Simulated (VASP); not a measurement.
A run of VASP 6.6.1:

File POSCAR:

```
Sb
1.0
   -1.5765401831      1.5765401831      2.7119384313
    1.5765401831     -1.5765401831      2.7119384313
    1.5765401831      1.5765401831     -2.7119384313
Sb
1
Direct
    0.0000000000      0.0000000000      0.0000000000
```

INCAR.step1

```
SYSTEM = Sb
PREC     = Accurate       ! precision mode
ENCUT    = 600            ! plane-wave cutoff, eV
EDIFF    = 1E-5           ! SCF threshold, eV
ISMEAR   = -1             ! smearing method
SIGMA    = 0.05           ! smearing width, eV
LREAL    = .False.        ! projectors in reciprocal space
LASPH    = .True.         ! aspherical terms in the spheres
NELM     = 60             ! most SCF steps
ALGO     = Normal         ! electronic algorithm
LWAVE    = .True.         ! write WAVECAR
LCHARG   = .False.        ! write CHGCAR
GGA      = PE             ! functional
NBANDS   = 8              ! bands
```

File INCAR.step2:

```
SYSTEM = Sb
PREC     = Accurate       ! precision mode
ENCUT    = 600            ! plane-wave cutoff, eV
EDIFF    = 1E-6           ! SCF threshold, eV
ISMEAR   = -1             ! smearing method
SIGMA    = 0.05           ! smearing width, eV
LREAL    = .False.        ! projectors in reciprocal space
LASPH    = .True.         ! aspherical terms in the spheres
NELM     = 60             ! most SCF steps
ALGO     = Normal         ! electronic algorithm
ISIF     = 3              ! what is computed and relaxed
LWAVE    = .False.        ! write WAVECAR
LCHARG   = .False.        ! write CHGCAR
GGA      = PE             ! functional
LHFCALC  = .True.         ! exact exchange
AEXX     = 0.25           ! exact-exchange fraction
HFSCREEN = 0.3            ! screening, 1/A
PRECFOCK = Normal       
IBRION   = 2              ! ionic algorithm
NSW      = 60             ! ionic steps
EDIFFG   = -0.01          ! ionic threshold
ISTART   = 1
```

KPOINTS

```
regular mesh
0
Gamma
  6 6 6
  0 0 0
```

Potentials or basis: VASP PAW PBE potentials, release 64 (Sb).

Command:

```console
$ cat potpaw_PBE.64/Sb/POTCAR > POTCAR
$ cp INCAR.step1 INCAR
$ mpirun -np 1 vasp_std > vasp.out
$ cp INCAR.step2 INCAR
$ mpirun -np 1 vasp_std > vasp.out
```

Hardware: 1 thread of Intel(R) Xeon(R) 6975P-C (Granite Rapids), with other jobs on the host.

**Question.** Estimate the wall time of this run.

**Answer.** Run time: 29 min on 1 thread of Intel(R) Xeon(R) 6975P-C (Granite Rapids), with other jobs on the host, peak memory 0.29 GiB. Counts: k points 30, ion steps 5.
